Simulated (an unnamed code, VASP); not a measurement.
## Two plane-wave programs on TaN

File POSCAR:

```
TaN
1.0
    0.0000000000      2.1790000000      2.1790000000
    2.1790000000      0.0000000000      2.1790000000
    2.1790000000      2.1790000000      0.0000000000
Ta N
1 1
Direct
    0.5000000000      0.5000000000      0.5000000000
   -0.1548875631      0.0516291877     -0.0516291877
```

The input INCAR.step1:

```
PREC = Accurate ; ENCUT = 520
ISMEAR = 0 ; SIGMA = 0.15
LREAL = False ; LASPH = True
NELM = 100 ; NBANDS = 15
GGA = PE ; ALGO = Normal
EDIFF = 1E-4 ; LWAVE = True
LCHARG = False
```

File INCAR.step2:

```
PREC = Accurate ; ENCUT = 520
EDIFF = 1E-6 ; ISMEAR = 0
SIGMA = 0.15 ; LREAL = False
LASPH = True ; NELM = 100
ALGO = Normal ; ISIF = 2
LWAVE = False ; LCHARG = True
METAGGA = R2SCAN ; LMIXTAU = True
LELF = True ; LVHAR = True
NBANDS = 15 ; ISTART = 1
```

The input KPOINTS:

```
regular mesh
0
Gamma
  18 18 18
```

Input for the unnamed code:

```yaml
crystal:
  lattice:
    - [0.0, 2.179, 2.179]
    - [2.179, 0.0, 2.179]
    - [2.179, 2.179, 0.0]
  atoms:
    - { symbol: Ta, position: [0.5, 0.5, 0.5] }
    - { symbol: "N", position: [-0.1548875631, 0.0516291877, -0.0516291877] }
basis:
  ecutwfc: 500
kpoints:
  mp_grid: { grid: [18, 18, 18] }
hamiltonian:
  xc: r2scan
scf:
  occupations: { method: gaussian, width: 0.15 }
output:
  forces: true
  stress: true
  eigenvalues: true
```

Alike in both runs: task single point; functional r2SCAN; k mesh 18 × 18 × 18; occupations gaussian, width 0.15 eV; no spin polarisation.

|  | VASP | unnamed code |
| --- | --- | --- |
| version | VASP 6.6.1 | unnamed code |
| potentials or method | VASP PAW PBE potentials, release 64 (Ta_pv, N) | scalar-relativistic, plane waves, PAW |
| plane-wave cutoff (eV) | 520 | 500 |
| valence electrons in the cell | 16 | 18 |

|  | VASP | unnamed code | unnamed code less VASP |
| --- | --- | --- | --- |
| gap on the k mesh at the Fermi level (eV) | none | none | - |
| rms of the force components (eV/Å) | 5.311 | 5.185 | -0.1265 |

VASP's potentials were made for PBE, not for r2SCAN. Atom by atom the forces differ by 0.129 eV/Å (rms over components). A gap of «none» marks a metal or a gap that the smearing closes. VASP's potentials hold 16 valence electrons a cell and the unnamed code's 18, so a difference there can come from the potentials and not from the codes.

Neither program's run includes spin-orbit coupling.

Time and hardware:

- unnamed code: 152 s of wall time on 1 thread of an Intel Xeon at 2.5 GHz (Skylake/Cascade Lake), started by `dft run input.yaml --threads 1 --pin off --max-ram 2560MiB --backend cpu --events-out ev --progress --plain --runs-dir out`.

Each run was timed once on a shared host, so it is rough. A time includes anything else that the run computed. The unnamed code was a development build.
